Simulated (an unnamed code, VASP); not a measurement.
**One calculation of TaH5, two programs**

File INCAR:

```
PREC     = Accurate       # precision mode
ENCUT    = 500            # plane-wave cutoff, eV
EDIFF    = 1E-7           # SCF threshold, eV
ISMEAR   = 0              # smearing method
SIGMA    = 0.1            # smearing width, eV
LREAL    = F              # projectors in reciprocal space
LASPH    = T              # aspherical terms in the spheres
NELM     = 120            # most SCF steps
ALGO     = Normal         # electronic algorithm
ISIF     = 3              # what is computed and relaxed
LWAVE    = F              # write WAVECAR
LCHARG   = F              # write CHGCAR
GGA      = PE             # functional
IBRION   = 2              # ionic algorithm
NSW      = 90             # ionic steps
EDIFFG   = -0.04          # ionic threshold
GGA_COMPAT= F            
NELMIN   = 4
```

Contents of KPOINTS:

```
Automatic mesh
0
Gamma
  6 6 6
```

File POSCAR:

```
TaH5
1.0
    2.5252329000      1.4579438900      3.0257669200
   -2.5252329000      1.4579438900      3.0257669200
    0.0000000000     -2.9158877800      3.0257669200
Ta H
1 5
Direct
    0.7049928300      0.7049928300      0.7049928300
    0.4438183400      0.2096378400      0.4438183400
    0.4438183400      0.4438183400      0.2096378400
    0.2096378400      0.4438183400      0.4438183400
    0.2414062000      0.2414062000      0.2414062000
    0.1305779400      0.1305779400      0.1305779400
```

Input for the unnamed code:

```yaml
crystal:
  lattice:
    - [2.5252329, 1.45794389, 3.02576692]
    - [-2.5252329, 1.45794389, 3.02576692]
    - [0.0, -2.91588778, 3.02576692]
  atoms:
    - { symbol: Ta, position: [0.70499283, 0.70499283, 0.70499283] }
    - { symbol: H, position: [0.44381834, 0.20963784, 0.44381834] }
    - { symbol: H, position: [0.44381834, 0.44381834, 0.20963784] }
    - { symbol: H, position: [0.20963784, 0.44381834, 0.44381834] }
    - { symbol: H, position: [0.2414062, 0.2414062, 0.2414062] }
    - { symbol: H, position: [0.13057794, 0.13057794, 0.13057794] }
basis:
  ecutwfc: 420
kpoints:
  mp_grid: { grid: [6, 6, 6] }
hamiltonian:
  xc: pbe
scf:
  occupations: { method: gaussian, width: 0.1 }
  lower_state_search: "off"
output:
  forces: true
  stress: true
  eigenvalues: true
relax:
  adjacent_minimum: "off"
  f_tol: 0.04
  max_steps: 70
  cell: { stress_tol: 0.4 }
```

Alike in both runs: task relaxation of cell and atoms; functional PBE; k mesh 6 × 6 × 6; occupations gaussian, width 0.1 eV; no spin polarisation.

|  | VASP | unnamed code |
| --- | --- | --- |
| version | VASP 6.6.1 | unnamed code |
| potentials or method | VASP PAW PBE potentials, release 64 (Ta_sv_GW, H), cutoff 500 eV | scalar-relativistic, plane waves, PAW |
| valence electrons in the cell | 18 | 18 |

|  | VASP | unnamed code | unnamed code less VASP |
| --- | --- | --- | --- |
| gap on the k mesh at the Fermi level, each at its own relaxed structure (eV) | none | none | - |
| relaxed volume (Å³/atom) | 7.38 | 7.50 | +0.121 |
| relaxed length of the cell vector where the two differ most in proportion (Å) | 3.596 | 3.558 | -0.0379 |

A gap of «none» marks a metal or a gap that the smearing closes.

Neither program's run includes spin-orbit coupling. Noted on VASP's run: the volume moved by over 15 %.

Cost of the runs:

- unnamed code: 48 s of wall time on 1 thread of an Arm Neoverse V2, started by `dft run input.yaml --threads 1 --pin off --max-ram 2560MiB --backend cpu --events-out ev --progress --plain --runs-dir out`.

Each time is that of a single run on a host shared with other jobs, which can slow it. The unnamed code's time covers its whole relaxation, of 16 steps. The unnamed code was a development build. These times show the scale of the cost.
